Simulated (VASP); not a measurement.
# Ca5O (I4/mmm) in VASP: single point with PBE

Aim: the single point of Ca5O with PBE.

Program: VASP 6.6.1. These are calculated values, not measurements. Logs are shortened: lines on timing, memory, paths and dates and some standing lists are left out, and cuts for length are marked.

### 1 The cell of the first run

It takes space group I4/mmm (No. 139, tetragonal). The conventional cell has a = 6.563 Å, b = 6.563 Å, c = 11.002 Å, α = 90.00°, β = 90.00°, γ = 90.00°. Ca (site symmetry 4mm) has 1 O at 2.06 Å within 2.7 Å. Within 4.3 Å of Ca (site symmetry mmm) lie 6 Ca at 3.28 to 3.88 Å and 2 O at 3.28 Å. Ca (site symmetry 4/mmm) has 6 Ca at 3.28 to 3.44 Å within 4.3 Å. Within 2.7 Å of O (site symmetry 4/mmm) lie 2 Ca at 2.06 Å.

The cell was generated, and may not be a known phase.

### 2 Single point, PBE

INCAR reads:

```
PREC = Accurate ; ENCUT = 520
EDIFF = 1E-6 ; ISMEAR = 0
SIGMA = 0.1 ; LREAL = False
LASPH = True ; NELM = 80
ALGO = Normal ; ISIF = 2
LWAVE = False ; LCHARG = False
GGA = PE ; NBANDS = 37
```

KPOINTS reads:

```
regular mesh
0
Gamma
  8 8 8
```

POSCAR reads:

```
Ca5O
1.0
   -3.2814777412      3.2814777412      5.5007715398
    3.2814777412     -3.2814777412      5.5007715398
    3.2814777412      3.2814777412     -5.5007715398
Ca O
5 1
Direct
    0.3123664852      0.3123664852      0.0000000000
    0.6876335148      0.6876335148      0.0000000000
    0.5000000000      0.0000000000      0.5000000000
    0.0000000000      0.5000000000      0.5000000000
    0.0000000000      0.0000000000      0.0000000000
    0.5000000000      0.5000000000      0.0000000000
```

Potentials or basis: VASP PAW PBE potentials, release 64 (Ca_sv, O).

Command:

```
> cat potpaw_PBE.64/Ca_sv/POTCAR potpaw_PBE.64/O/POTCAR > POTCAR
> mpirun -np 1 vasp_std > vasp.out
```

OUTCAR:

```text
PREC = Accurate
   ENCUT = 520
   EDIFF = 1E-6
   ISMEAR = 0
   LREAL = False
   LASPH = True
   NELM = 80
   ISIF = 2
   GGA = PE

 ion  position               nearest neighbor table
   1  0.312  0.312  0.000-   6 2.06
   2  0.688  0.688  0.000-   6 2.06
   3  0.500  0.000  0.500-
   4  0.000  0.500  0.500-
   5  0.000  0.000  0.000-
   6  0.500  0.500  0.000-   1 2.06   2 2.06

  LATTYP: Found a body centered tetragonal cell.
 ALAT       =     6.5629554824
 C/A-ratio  =     1.6763092648

  Lattice vectors:

 A1 = (  -3.2814777412,   3.2814777412,   5.5007715398)
 A2 = (   3.2814777412,  -3.2814777412,   5.5007715398)
 A3 = (   3.2814777412,   3.2814777412,  -5.5007715398)

Analysis of symmetry for initial positions (statically):
=====================================================================
 Subroutine PRICEL returns:
 Original cell was already a primitive cell.

 Routine SETGRP: Setting up the symmetry group for a
 body centered tetragonal supercell.

 Subroutine GETGRP returns: Found 16 space group operations
 (whereof 16 operations were pure point group operations)
 out of a pool of 16 trial point group operations.

The static configuration has the point symmetry D_4h.

Analysis of symmetry for dynamics (positions and initial velocities):
=====================================================================
 Subroutine PRICEL returns:
 Original cell was already a primitive cell.

 Routine SETGRP: Setting up the symmetry group for a
 body centered tetragonal supercell.

 Subroutine GETGRP returns: Found 16 space group operations
 (whereof 16 operations were pure point group operations)
 out of a pool of 16 trial point group operations.

The dynamic configuration has the point symmetry D_4h.

 Subroutine INISYM returns: Found 16 space group operations
 (whereof 16 operations are pure point group operations),
 and found     1 'primitive' translations

----------------------------------------------------------------------------------------

                                     Primitive cell

  volume of cell :     236.9313

  direct lattice vectors                    reciprocal lattice vectors
    -3.281477741  3.281477741  5.500771540     0.000000000  0.152370377  0.090896340
     3.281477741 -3.281477741  5.500771540     0.152370377  0.000000000  0.090896340
     3.281477741  3.281477741 -5.500771540     0.152370377  0.152370377  0.000000000

  length of vectors
     7.196852080  7.196852080  7.196852080     0.177422874  0.177422874  0.215484253

  position of ions in fractional coordinates (direct lattice)
     0.312366485  0.312366485  0.000000000
     0.687633515  0.687633515  0.000000000
     0.500000000  0.000000000  0.500000000
     0.000000000  0.500000000  0.500000000
     0.000000000  0.000000000  0.000000000
     0.500000000  0.500000000  0.000000000

  ion indices of the primitive-cell ions
   primitive index   ion index
                 1           1
                 2           2
                 3           3
                 4           4
                 5           5
                 6           6

----------------------------------------------------------------------------------------

 KPOINTS: regular mesh

Automatic generation of k-mesh.
 Grid dimensions read from file:
 generate k-points for:    8    8    8

 Generating k-lattice:

  Cartesian coordinates                     Fractional coordinates (reciprocal lattice)
     0.000000000  0.019046297  0.011362042     0.125000000  0.000000000 -0.000000000
     0.019046297  0.000000000  0.011362042     0.000000000  0.125000000 -0.000000000
     0.019046297  0.019046297  0.000000000     0.000000000  0.000000000  0.125000000

  Length of vectors
     0.022177859  0.022177859  0.026935532

  Shift w.r.t. Gamma in fractional coordinates (k-lattice)
     0.000000000  0.000000000  0.000000000

 Subroutine IBZKPT returns following result:
 ===========================================

 Found     59 irreducible k-points:

 Following reciprocal coordinates:
            Coordinates               Weight
  0.000000  0.000000  0.000000      1.000000
  0.125000 -0.000000  0.000000      8.000000
  0.250000 -0.000000  0.000000      8.000000
  0.375000 -0.000000  0.000000      8.000000
  0.500000 -0.000000  0.000000      4.000000
  0.125000  0.125000  0.000000      8.000000
[... 16 lines left out ...]
  0.250000  0.125000  0.125000     16.000000
  0.375000  0.125000  0.125000      8.000000
 [... further k-points ...]
   k-points           NKPTS =     59   k-points in BZ     NKDIM =     59   number of bands    NBANDS=     37
   number of dos      NEDOS =    301   number of ions     NIONS =      6
   total plane-waves  NPLWV = 157464
   dimension x,y,z NGX =    54 NGY =   54 NGZ =   54
   dimension x,y,z NGXF=   108 NGYF=  108 NGZF=  108
   ions per type =               5   1
   NGX,Y,Z   is equivalent  to a cutoff of  12.47, 12.47, 12.47 a.u.
   NGXF,Y,Z  is equivalent  to a cutoff of  24.95, 24.95, 24.95 a.u.
 SYSTEM =  unknown system
   PREC   = accura    normal or accurate (medium, high low for compatibility)
   ISTART =      0    job   : 0-new  1-cont  2-samecut
   ICHARG =      2    charge: 1-file 2-atom 10-const
   ISPIN  =      1    spin polarized calculation?
   LNONCOLLINEAR =      F non collinear calculations
   LSORBIT =      F    spin-orbit coupling
   LASPH  =      T    aspherical Exc in radial PAW
   ENCUT  =  520.0 eV  38.22 Ry    6.18 a.u.  13.38 13.38 13.38*2*pi/ulx,y,z
   NELM   =     80;   NELMIN=  2; NELMDL= -5     # of ELM steps
   EDIFF  = 0.1E-05   stopping-criterion for ELM
   LREAL  =      F    real-space projection
   EDIFFG = 0.1E-04   stopping-criterion for IOM
   NSW    =      0    number of steps for IOM
   IBRION =     -1    ionic relax: 0-MD 1-quasi-New 2-CG
   NFREE  =      0    steps in history (QN), initial steepest desc. (CG)
   ISIF   =      2    stress and relaxation
   ISYM   =      2    0-nonsym 1-usesym 2-fastsym
   POTIM  = 0.5000    time-step for ionic-motion
   TEBEG  =    0.0;   TEEND  =   0.0 temperature during run
   PSTRESS=    0.0 pullay stress
   NELECT =      56.0000    total number of electrons
   NUPDOWN=      -1.0000    fix difference up-down
   EMIN   =  10.00;   EMAX   =-10.00  energy-range for DOS
   EFERMI =   0.00;   METHOD = LEGACY
   ISMEAR =     0;   SIGMA  =   0.10  broadening in eV -4-tet -1-fermi 0-gaus
   EFERMI_NEDOS =   21; number of points for ismear=-14 and -15
   IALGO  =     38    algorithm
   IMIX   =      4    mixing-type and parameters
     AMIX     =   0.40;   BMIX     =  1.00
     AMIX_MAG =   1.60;   BMIX_MAG =  1.00
  volume/ion in A,a.u.               =      39.49       266.48
  Fermi-wavevector in a.u.,A,eV,Ry     =   1.012193  1.912767 13.939641  1.024535
  Thomas-Fermi vector in A             =   2.145288
   LORBIT       =      0    0 simple, 1 ext, 2 COOP (PROOUT), +10 PAW based schemes
   GGA     = PE    functional components
   LHFCALC =     F    Hartree Fock is set to
   AEXX    =    0.0000 exact exchange contribution
   IVDW    =     0    specifies the selected vdW correction
   LEPSILON=     F    determine dielectric tensor
   LRPA    =     F    only Hartree local field effects (RPA)
 non-spin polarized calculation
 Gauss-broadening in eV      SIGMA  =   0.10
  energy-cutoff  :      520.00
  volume of cell :      236.93
 maximum number of plane-waves:      6401
 NGX is ok and might be reduce to    54

 number of electron      56.0000000 magnetization

 Free energy of the ion-electron system (eV)
  ---------------------------------------------------
  ext. energy  EPLUGINS =         0.00000000
  ---------------------------------------------------
  free energy    TOTEN  =       -16.82679329 eV

  energy without entropy =      -16.78350883  energy(sigma->0) =      -16.80515106

 E-fermi :   1.5702     XC(G=0):  -7.4522

 val. band max:        1.5690825436   @ k =   0.2500   0.1250   0.0000
 cond. band min:       1.5716451109   @ k =   0.1250  -0.0000   0.0000
 fundamental gap:      0.0025625673
 Fermi energy:         1.5701560871

 k-point     1 :       0.0000    0.0000    0.0000
  band No.  band energies     occupation
      1     -40.8819      2.00000
      2     -40.8784      2.00000
      3     -40.5909      2.00000
      4     -39.7815      2.00000
      5     -39.7774      2.00000
      6     -21.9849      2.00000
[... 29 lines left out ...]
     36       3.3801      0.00000
     37       3.5661      0.00000

 k-point     2 :       0.1250   -0.0000    0.0000
  band No.  band energies     occupation
      1     -40.8817      2.00000
      2     -40.8784      2.00000
      3     -40.5911      2.00000
      4     -39.7815      2.00000
      5     -39.7774      2.00000
      6     -21.9847      2.00000
[... 29 lines left out ...]
     36       3.5113      0.00000
     37       3.5344      0.00000

 k-point     3 :       0.2500   -0.0000    0.0000
  band No.  band energies     occupation
      1     -40.8811      2.00000
      2     -40.8785      2.00000
      3     -40.5916      2.00000
      4     -39.7815      2.00000
      5     -39.7775      2.00000
      6     -21.9841      2.00000
[... 29 lines left out ...]
     36       3.4040      0.00000
     37       3.5128      0.00000

 k-point     4 :       0.3750   -0.0000    0.0000
  band No.  band energies     occupation
      1     -40.8805      2.00000
      2     -40.8787      2.00000
      3     -40.5922      2.00000
      4     -39.7814      2.00000
      5     -39.7775      2.00000
      6     -21.9836      2.00000
[... 29 lines left out ...]
     36       3.3842      0.00000
     37       3.4249      0.00000
[... 683 lines left out ...]
      1     -40.8804      2.00000
      2     -40.8786      2.00000
      3     -40.5924      2.00000
      4     -39.7814      2.00000
      5     -39.7775      2.00000
      6     -21.9451      2.00000
[... 29 lines left out ...]
     36       3.4343      0.00000
     37       3.5689      0.00000

 k-point    23 :       0.2500    0.1250    0.1250
  band No.  band energies     occupation
      1     -40.8798      2.00000
      2     -40.8787      2.00000
      3     -40.5929      2.00000
      4     -39.7814      2.00000
      5     -39.7775      2.00000
      6     -21.9426      2.00000
[... 29 lines left out ...]
     36       3.4181      0.00000
     37       3.6263      0.00000

 k-point    24 :       0.3750    0.1250    0.1250
  band No.  band energies     occupation
      1     -40.8795      2.00000
      2     -40.8788      2.00000
      3     -40.5931      2.00000
      4     -39.7814      2.00000
      5     -39.7775      2.00000
      6     -21.9423      2.00000
[... 29 lines left out ...]
     36       3.3595      0.00000
     37       3.6413      0.00000

 [... further k-points ...]

------------------------ aborting loop because EDIFF is reached ----------------------------------------

  FORCE on cell =-STRESS in cart. coord.  units (eV):
  Direction    XX          YY          ZZ          XY          YZ          ZX
  --------------------------------------------------------------------------------------
  -------------------------------------------------------------------------------------
  Total       -0.0078184     -0.0078184      0.3322103      0.0000000      0.0000000      0.0000000
  in kB       -0.0528695     -0.0528695      2.2464725      0.0000000      0.0000000      0.0000000
  external PRESSURE =       0.7135778 kB  Pullay stress =       0.0000000 kB

 VOLUME and BASIS-vectors are now :
 -----------------------------------------------------------------------------
  energy-cutoff  :      520.00
  volume of cell :      236.93
      direct lattice vectors                 reciprocal lattice vectors
    -3.281477741  3.281477741  5.500771540     0.000000000  0.152370377  0.090896340
     3.281477741 -3.281477741  5.500771540     0.152370377  0.000000000  0.090896340
     3.281477741  3.281477741 -5.500771540     0.152370377  0.152370377  0.000000000

 POSITION                                       TOTAL-FORCE (eV/Angst)
 -----------------------------------------------------------------------------------
      0.00000      0.00000      3.43651         0.000000      0.000000     -0.091765
      0.00000      0.00000      7.56503        -0.000000     -0.000000      0.091765
      0.00000      3.28148      0.00000        -0.000000     -0.000000      0.000000
      3.28148      0.00000      0.00000        -0.000000     -0.000000     -0.000000
      0.00000      0.00000      0.00000        -0.000000     -0.000000      0.000000
      0.00000      0.00000      5.50077        -0.000000     -0.000000      0.000000
 -----------------------------------------------------------------------------------
    total drift:                               -0.000000     -0.000000      0.000000

  FREE ENERGIE OF THE ION-ELECTRON SYSTEM (eV)
  ---------------------------------------------------
  free  energy   TOTEN  =       -16.8267932885 eV

  energy  without entropy=      -16.7835088296  energy(sigma->0) =      -16.80515106
```

It took 27 min on 1 thread of AMD EPYC 7R43 (Zen 3), shared host; peak memory 0.61 GiB.

What came out:

```
Free energy            : -16.8268 eV
Pressure               : 0.1 GPa
Largest force          : 0.092 eV/Å
Band gap on the k mesh : zero (bands 28 and 29 overlap by 0.37 eV)
```

Forces in eV/Å, atoms in the order of the input:
```
Ca   0.000  0.000 -0.092
Ca   0.000  0.000  0.092
Ca   0.000  0.000  0.000
Ca   0.000  0.000  0.000
Ca   0.000  0.000  0.000
O    0.000  0.000  0.000
```

Caveat: semilocal functionals underestimate gaps, and a narrow one can read as zero.
